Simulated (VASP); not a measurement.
# Co (Fd-3m) in VASP: single point with PBE

Aim: the single point of Co with PBE.

All numbers are computed with VASP 6.6.1; they aren't measurements. Logs are shortened: lines on timing, memory, paths and dates and some standing lists are left out, and cuts for length are marked.

## Step 1: The cell of the first run

The structure is cubic, space group Fd-3m (No. 227). The conventional cell has a = 5.078 Å, b = 5.078 Å, c = 5.078 Å, α = 90.00°, β = 90.00°, γ = 90.00°. Co (site symmetry -43m) has 4 Co at 2.20 Å within 2.9 Å.

This isn't the form of Co at room conditions, which is hcp.

## Step 2: Single point, PBE, collinear spin, ferromagnetic start

The input, INCAR:

```
PREC     = Accurate       # precision mode
ENCUT    = 600            # plane-wave cutoff, eV
EDIFF    = 1E-6           # SCF threshold, eV
ISMEAR   = -1             # smearing method
SIGMA    = 0.1            # smearing width, eV
LREAL    = False          # projectors in reciprocal space
LASPH    = True           # aspherical terms in the spheres
NELM     = 200            # most SCF steps
ALGO     = Normal         # electronic algorithm
ISIF     = 2              # what is computed and relaxed
LWAVE    = False          # write WAVECAR
LCHARG   = False          # write CHGCAR
ISPIN    = 2              # spin polarisation
MAGMOM   = 1.745 1.745    # initial moments
LORBIT   = 11             # projections on sites
LMAXMIX  = 4              # l up to which the mixer works
GGA      = PE             # functional
NBANDS   = 20             # bands
GGA_COMPAT= False
```

The input, KPOINTS:

```
regular mesh
0
Gamma
  6 6 6
```

The input, POSCAR:

```
Co
1.0
    0.0000000000      2.5389309546      2.5389309546
    2.5389309546      0.0000000000      2.5389309546
    2.5389309546      2.5389309546      0.0000000000
Co
2
Direct
    0.1250000000      0.1250000000      0.1250000000
    0.8750000000      0.8750000000      0.8750000000
```

Potentials or basis: VASP PAW PBE potentials, release 64 (Co).

The run is started by

```sh
$ cat potpaw_PBE.64/Co/POTCAR > POTCAR
$ mpirun -np 1 vasp_std > vasp.out
```

OUTCAR:

```text
PREC = Accurate
   ENCUT = 600
   EDIFF = 1E-6
   ISMEAR = -1
   LREAL = False
   LASPH = True
   NELM = 200
   ISIF = 2
   ISPIN = 2
   LORBIT = 11
   GGA = PE

 ion  position               nearest neighbor table
   1  0.125  0.125  0.125-   2 2.20   2 2.20   2 2.20   2 2.20
   2  0.875  0.875  0.875-   1 2.20   1 2.20   1 2.20   1 2.20

  LATTYP: Found a face centered cubic cell.
 ALAT       =     5.0778619092

  Lattice vectors:

 A1 = (   0.0000000000,   2.5389309546,   2.5389309546)
 A2 = (   2.5389309546,   0.0000000000,   2.5389309546)
 A3 = (   2.5389309546,   2.5389309546,   0.0000000000)

Analysis of symmetry for initial positions (statically):
=====================================================================
 Subroutine PRICEL returns:
 Original cell was already a primitive cell.

 Routine SETGRP: Setting up the symmetry group for a
 face centered cubic supercell.

 Subroutine GETGRP returns: Found 48 space group operations
 (whereof 12 operations were pure point group operations)
 out of a pool of 48 trial point group operations.

The static configuration has the point symmetry D_3d.
 The point group associated with its full space group is O_h .

Analysis of symmetry for dynamics (positions and initial velocities):
=====================================================================
 Subroutine PRICEL returns:
 Original cell was already a primitive cell.

 Routine SETGRP: Setting up the symmetry group for a
 face centered cubic supercell.

 Subroutine GETGRP returns: Found 48 space group operations
 (whereof 12 operations were pure point group operations)
 out of a pool of 48 trial point group operations.

The dynamic configuration has the point symmetry D_3d.
 The point group associated with its full space group is O_h .

Analysis of structural, dynamic, and magnetic symmetry:
=====================================================================
 Subroutine PRICEL returns:
 Original cell was already a primitive cell.

 Routine SETGRP: Setting up the symmetry group for a
 face centered cubic supercell.

 Subroutine GETGRP returns: Found 48 space group operations
 (whereof 12 operations were pure point group operations)
 out of a pool of 48 trial point group operations.

The overall configuration has the point symmetry D_3d.
 The point group associated with its full space group is O_h .

 Subroutine INISYM returns: Found 48 space group operations
 (whereof 12 operations are pure point group operations),
 and found     1 'primitive' translations

[... 106 lines left out ...]
  volume/ion in A,a.u.               =      16.37       110.45
  Fermi-wavevector in a.u.,A,eV,Ry     =   1.341235  2.534566 24.475663  1.798910
  Thomas-Fermi vector in A             =   2.469484
   LORBIT       =     11    0 simple, 1 ext, 2 COOP (PROOUT), +10 PAW based schemes
   GGA     = PE    functional components
   LHFCALC =     F    Hartree Fock is set to
   AEXX    =    0.0000 exact exchange contribution
   IVDW    =     0    specifies the selected vdW correction
   LEPSILON=     F    determine dielectric tensor
   LRPA    =     F    only Hartree local field effects (RPA)
 spin polarized calculation
  energy-cutoff  :      600.00
  volume of cell :       32.73
 maximum number of plane-waves:      1113
 NGX is ok and might be reduce to    30

 number of electron      17.9999993 magnetization       3.3064315

 Free energy of the ion-electron system (eV)
  ---------------------------------------------------
  ext. energy  EPLUGINS =         0.00000000
  ---------------------------------------------------
  free energy    TOTEN  =       -11.54796652 eV

  energy without entropy =      -11.48284676  energy(sigma->0) =      -11.51540664

 E-fermi :   5.2973     XC(G=0): -10.8472

 val. band max:        5.2344475967   @ k =  -0.3333   0.3333   0.1667
 cond. band min:       5.3129676409   @ k =  -0.3333   0.1667   0.0000
 fundamental gap:      0.0785200442
 Fermi energy:         5.2973489159

 spin component 1

 k-point     1 :       0.0000    0.0000    0.0000
  band No.  band energies     occupation
      1      -1.1215      1.00000
      2       1.9884      1.00000
      3       1.9884      1.00000
      4       2.2022      1.00000
      5       2.2022      1.00000
      6       2.2022      1.00000
[... 344 lines left out ...]
      6       2.9752      1.00000
[... 12 lines left out ...]
     19      29.7887      0.00000
     20      29.7887      0.00000
 Fermi energy:         5.2973489159

 spin component 2

 k-point     1 :       0.0000    0.0000    0.0000
  band No.  band energies     occupation
      1      -1.0498      1.00000
      2       3.5935      1.00000
      3       3.5935      1.00000
      4       3.5935      1.00000
      5       3.6091      1.00000
      6       3.6091      1.00000
[... 357 lines left out ...]
     19      29.9633      0.00000
     20      29.9633      0.00000

------------------------ aborting loop because EDIFF is reached ----------------------------------------

  FORCE on cell =-STRESS in cart. coord.  units (eV):
  Direction    XX          YY          ZZ          XY          YZ          ZX
  --------------------------------------------------------------------------------------
  -------------------------------------------------------------------------------------
  Total       -0.2088900     -0.2088900     -0.2088900      0.0000000     -0.0000000     -0.0000000
  in kB      -10.2245809    -10.2245809    -10.2245809      0.0000000     -0.0000000     -0.0000000
  external PRESSURE =     -10.2245809 kB  Pullay stress =       0.0000000 kB

 VOLUME and BASIS-vectors are now :
 -----------------------------------------------------------------------------
  energy-cutoff  :      600.00
  volume of cell :       32.73
      direct lattice vectors                 reciprocal lattice vectors
     0.000000000  2.538930955  2.538930955    -0.196933280  0.196933280  0.196933280
     2.538930955  0.000000000  2.538930955     0.196933280 -0.196933280  0.196933280
     2.538930955  2.538930955  0.000000000     0.196933280  0.196933280 -0.196933280

 POSITION                                       TOTAL-FORCE (eV/Angst)
 -----------------------------------------------------------------------------------
      0.63473      0.63473      0.63473         0.000000      0.000000      0.000000
      4.44313      4.44313      4.44313        -0.000000     -0.000000     -0.000000
 -----------------------------------------------------------------------------------
    total drift:                               -0.000000      0.000000      0.000000

  FREE ENERGIE OF THE ION-ELECTRON SYSTEM (eV)
  ---------------------------------------------------
  free  energy   TOTEN  =       -11.5479665169 eV

  energy  without entropy=      -11.4828467650  energy(sigma->0) =      -11.51540664

 total charge

# of ion       s       p       d       tot
------------------------------------------
    1        0.530   0.345   7.320   8.195
    2        0.530   0.345   7.320   8.195
--------------------------------------------------
tot          1.060   0.690  14.639  16.390

 magnetization (x)

# of ion       s       p       d       tot
------------------------------------------
    1       -0.031  -0.017   1.702   1.655
    2       -0.031  -0.017   1.702   1.655
--------------------------------------------------
tot         -0.062  -0.033   3.404   3.309
```

stdout:

```text
POSCAR found type information on POSCAR Co
 POSCAR found :  1 types and       2 ions
 scaLAPACK will be used
 LDA part: xc-table for (Slater+PW92), standard interpolation
 POSCAR, INCAR and KPOINTS ok, starting setup
 FFT: planning ... GRIDC
 FFT: planning ... GRID_SOFT
 FFT: planning ... GRID
 WAVECAR not read
 entering main loop
```

It took 44 s on 1 thread of Intel Xeon 8481C, shared host; peak memory 0.19 GiB.

What came out:

| Quantity | Value |
| --- | --- |
| Free energy | -11.5480 eV |
| Pressure | -1.0 GPa |
| Net moment | 3.31 μB per cell |
| Site moments | Co +1.66 μB |
| Valence electrons inside the program's atomic spheres | Co 8.20 |

Levels at points of the mesh, in eV from the Fermi level:
Spin up:
| k point | band 8 | band 9 | band 10 | band 11 | band 12 | band 13 | band 14 | band 15 |
| --- | --- | --- | --- | --- | --- | --- | --- | --- |
| (0.00, 0.00, 0.00) | -1.54 | -1.54 | -0.60 | -0.60 | 12.21 | 12.21 | 12.21 | 12.59 |
| (0.50, 0.00, 0.00) | -1.28 | -1.28 | -0.65 | -0.65 | 0.75 | 8.91 | 8.91 | 12.19 |
| (0.50, 0.50, 0.00) | -1.91 | -0.49 | -0.49 | 1.26 | 1.26 | 4.64 | 4.64 | 9.64 |
Spin down:
```tsv
k point	band 3	band 4	band 5	band 6	band 7	band 8	band 9	band 10	band 11	band 12
(0.00, 0.00, 0.00)	-1.70	-1.70	-1.69	-1.69	0.02	0.02	0.02	1.43	1.43	12.62
(0.50, 0.00, 0.00)	-1.65	-1.65	-1.61	-1.61	-1.11	0.56	0.56	1.14	1.14	2.15
(0.50, 0.50, 0.00)	-1.58	-1.58	-1.37	-1.37	-0.09	-0.09	1.28	1.28	2.45	2.45
```
